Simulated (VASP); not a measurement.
A run of VASP 6.6.1 is set up as follows.

Contents of INCAR:

```
ALGO = Fast
EDIFF = 1E-7
ENCUT = 520
GGA = PS
ISIF = 2
ISMEAR = 0
LASPH = True
LCHARG = False
LREAL = False
LWAVE = False
NBANDS = 8
NELM = 80
PREC = Accurate
SIGMA = 0.15
```

The input KPOINTS:

```
k-points
0
Gamma
  18 18 18
```

POSCAR

```
Li
1.0
    0.0000000000      2.2350300000      2.2680600000
    2.2350300000      0.0000000000      2.2680600000
    2.2350300000      2.2350300000      0.0000000000
Li
1
Direct
    0.0000000000      0.0000000000      0.0000000000
```

Potentials or basis: VASP PAW PBE potentials, release 64 (Li_sv).

Command:

```sh
$ cat potpaw_PBE.64/Li_sv/POTCAR > POTCAR
$ mpirun -np 1 vasp_std > vasp.out
```

(1) Predict the band gap on the k mesh.

Results:

(1) zero (an odd number of electrons rules out a gap without spin polarisation).

Caveat: the cell differs from its parent crystal (strain +0.015 along x and y, +0.030 along z).

A run of the PBEsol single point behind this needed 28 s on one MPI rank of Intel Xeon 8481C. The host was shared with other jobs, which can slow a run.
